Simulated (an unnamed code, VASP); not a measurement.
## CdF2 in VASP and in the unnamed code

POSCAR

```
CdF2
1.0
    3.2841018827      0.0000000000      0.0000000000
   -1.6420509413      2.8441156590      0.0000000000
    0.0000000000      0.0000000000     28.5868290424
Cd F
1 2
Direct
    0.3333333333      0.6666666667      0.3148303013
    0.6666666667      0.3333333333      0.3580238679
    0.6666666667      0.3333333333      0.2716367347
```

INCAR.step1

```
SYSTEM = CdF2
PREC = Accurate
ENCUT = 520
ISMEAR = 0
SIGMA = 0.01
LREAL = .FALSE.
LASPH = .TRUE.
NELM = 80
LDIPOL = .TRUE.
IDIPOL = 3
DIPOL = 0.5 0.5 0.315
NBANDS = 20
GGA = PE
ALGO = Normal
EDIFF = 1E-4
LWAVE = .TRUE.
LCHARG = .FALSE.
```

File INCAR.step2:

```
SYSTEM = CdF2
PREC = Accurate
ENCUT = 520
EDIFF = 1E-7
ISMEAR = 0
SIGMA = 0.01
LREAL = .FALSE.
LASPH = .TRUE.
NELM = 80
ALGO = Normal
ISIF = 2
LWAVE = .FALSE.
LCHARG = .FALSE.
LDIPOL = .TRUE.
IDIPOL = 3
DIPOL = 0.5 0.5 0.315
METAGGA = R2SCAN
LMIXTAU = .TRUE.
NBANDS = 20
ISTART = 1
```

Contents of KPOINTS:

```
regular mesh
0
G
  12 12 1
  0 0 0
```

Input for the unnamed code:

```yaml
crystal:
  lattice:
    - [3.2841018827, 0.0, 0.0]
    - [-1.6420509413, 2.844115659, 0.0]
    - [0.0, 0.0, 28.5868290424]
  atoms:
    - { symbol: Cd, position: [0.3333333333, 0.6666666667, 0.3148303013] }
    - { symbol: F, position: [0.6666666667, 0.3333333333, 0.3580238679] }
    - { symbol: F, position: [0.6666666667, 0.3333333333, 0.2716367347] }
  periodic: [true, true, false]
kpoints:
  mp_grid: { grid: [12, 12, 1] }
  band_path:
    path:
      - [0.0, 0.0, 0.0]
      - [0.5, 0.0, 0.0]
      - [0.3333333333, 0.3333333333, 0.0]
      - [0.1875, 0.395833, 0.0]
    npoints: 1
hamiltonian:
  xc: r2scan
scf:
  occupations: { method: fixed }
  n_extra_bands: 4
output:
  forces: true
  stress: true
  eigenvalues: true
```

Alike in both runs: task single point; functional r2SCAN; k mesh 12 × 12 × 1; no spin polarisation.

|  | VASP | unnamed code |
| --- | --- | --- |
| version | VASP 6.6.1 | unnamed code |
| potentials or method | VASP PAW PBE potentials, release 64 (Cd, F) | plane waves, PAW |
| plane-wave cutoff (eV) | 520 | 500 |
| occupations | gaussian, width 0.01 eV | fixed |
| valence electrons in the cell | 26 | 34 |

```csv
,VASP,unnamed code,unnamed code less VASP
gap on the k mesh at the Fermi level (eV),3.63,3.66,+0.030
rms of the force components (eV/Å),0.061,0.001,-0.0604
```

VASP's potentials were made for PBE, not for r2SCAN. Atom by atom the forces differ by 0.060 eV/Å (rms over components). VASP's potentials hold 26 valence electrons a cell and the unnamed code's 34, so a difference there can come from the potentials and not from the codes.

How long it took:

|  | VASP | unnamed code |
| --- | --- | --- |
| wall time | not given | 18 s |
| run on | 1 core | 2 threads |
| processor | Intel Xeon 8259CL | Arm Neoverse V1 |
| launch command | `mpirun -np 1 vasp_std > vasp.out` | `dft run input.yaml --threads 2 --pin off --max-ram 2764MiB --backend cpu --events-out ev --progress --plain --runs-dir out` |

Each run was timed once on a host shared with other jobs, which can slow it. A run may also have computed things that aren't shown. The unnamed code was a development build.
